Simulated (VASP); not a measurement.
CaTiS2, 4 atoms in the cell. The typed cell holds 4 atoms: a = 3.645 Å, b = 3.645 Å, c = 6.542 Å, α = 90.00°, β = 90.00°, γ = 120.00°. 

* Program: VASP 6.6.1
* Task: single point
* Functional: PBE
* Potentials or basis: VASP PAW PBE potentials, release 64 (Ti_sv, Ca_sv, S)
* Cutoff: 500 eV
* k mesh: 12 × 12 × 6
* Occupations: methfessel-paxton, width 0.05 eV
* Spin: no spin polarisation
* Dipole correction: no
* Further INCAR settings: ALGO = Normal; EDIFF = 1e-06; NBANDS = 25

Potentials or basis: VASP PAW PBE potentials, release 64 (Ti_sv, Ca_sv, S).

Run with:

```console
$ cat potpaw_PBE.64/Ti_sv/POTCAR potpaw_PBE.64/Ca_sv/POTCAR potpaw_PBE.64/S/POTCAR > POTCAR
$ mpirun -np 1 vasp_std > vasp.out
```

Hardware: 1 thread of Intel Xeon 8259CL, with other jobs on the host.

Problem. How long does it take, and how much memory?

Solution. It took 20 min on 1 thread of Intel Xeon 8259CL, with other jobs on the host, peak memory 0.81 GiB. Counts: scf iterations 16, k points 436.
